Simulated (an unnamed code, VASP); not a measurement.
## PtSe2 in VASP and in the unnamed code

File INCAR:

```
SYSTEM = PtSe2
ALGO     = Normal         ! electronic algorithm
DIPOL    = 0.5 0.5 0.500
EDIFF    = 1E-6           ! SCF threshold, eV
ENCUT    = 400            ! plane-wave cutoff, eV
GGA      = PE             ! functional
GGA_COMPAT= .False.      
IDIPOL   = 3            
ISIF     = 2              ! what is computed and relaxed
ISMEAR   = 0              ! smearing method
IVDW     = 12             ! dispersion correction
LASPH    = .True.         ! aspherical terms in the spheres
LCHARG   = .False.        ! write CHGCAR
LDIPOL   = .True.       
LREAL    = .False.        ! projectors in reciprocal space
LWAVE    = .False.        ! write WAVECAR
NBANDS   = 18             ! bands
NELM     = 120            ! most SCF steps
NELMDL   = -8           
PREC     = Accurate       ! precision mode
SIGMA    = 0.02           ! smearing width, eV
```

KPOINTS

```
k-points
0
Gamma
  9 9 1
  0 0 0
```

POSCAR

```
PtSe2
1.0
    3.6080000000      0.0000000000      0.0000000000
   -1.8040000000      3.1246196569      0.0000000000
    0.0000000000      0.0000000000     31.1212903780
Se Pt
2 1
Direct
    0.6666666667      0.3333333333      0.4567016668
    0.3333333333      0.6666666667      0.5432983332
    0.0000000000      0.0000000000      0.5000000000
```

Input for the unnamed code:

```yaml
crystal:
  lattice:
    - [3.608, 0.0, 0.0]
    - [-1.804, 3.1246196569, 0.0]
    - [0.0, 0.0, 31.121290378]
  atoms:
    - { symbol: Se, position: [0.6666666667, 0.3333333333, 0.4567016668] }
    - { symbol: Pt, position: [0.0, 0.0, 0.5] }
    - { symbol: Se, position: [0.3333333333, 0.6666666667, 0.5432983332] }
  periodic: [true, true, false]
basis:
  ecutwfc: 420
kpoints:
  mp_grid: { grid: [9, 9, 1] }
hamiltonian:
  xc: pbe
  pseudopotentials: { kind: paw, paw: { folder: soft_1 } }
  dispersion: d3bj
scf:
  occupations: { method: gaussian, width: 0.02 }
output:
  forces: true
  stress: true
  eigenvalues: true
```

Alike in both runs: task single point; functional PBE; dispersion D3(BJ); k mesh 9 × 9 × 1; occupations gaussian, width 0.02 eV; no spin polarisation.

|  | VASP | unnamed code |
| --- | --- | --- |
| version | VASP 6.6.1 | unnamed code |
| potentials or method | VASP PAW PBE potentials, release 64 (Se, Pt) | scalar-relativistic, plane waves, PAW |
| plane-wave cutoff (eV) | 400 | 420 |
| valence electrons in the cell | 22 | 50 |

The unnamed code gave:

```
gap on the k mesh at the Fermi level (eV) : 1.30
least direct gap on the mesh (eV)         : 1.53
rms of the force components (eV/Å)        : 0.206
```

What did VASP give for the same quantities?

gap on the k mesh at the Fermi level (eV): 1.30; least direct gap on the mesh (eV): 1.53; rms of the force components (eV/Å): 0.207.

VASP's potentials hold 22 valence electrons a cell and the unnamed code's 50, so a difference there can come from the potentials and not from the codes.

Neither program's run includes spin-orbit coupling.

Cost of the runs:

- unnamed code: 9.7 s of wall time on 1 thread of an Arm Neoverse V1, started by `dft run input.yaml --threads 1 --pin off --max-ram 3072MiB --backend cpu --events-out ev --progress --plain --runs-dir out`.

Each time is that of a single run on a host shared with other jobs, which can slow it. A time includes anything else that the run computed. The unnamed code was a development build.
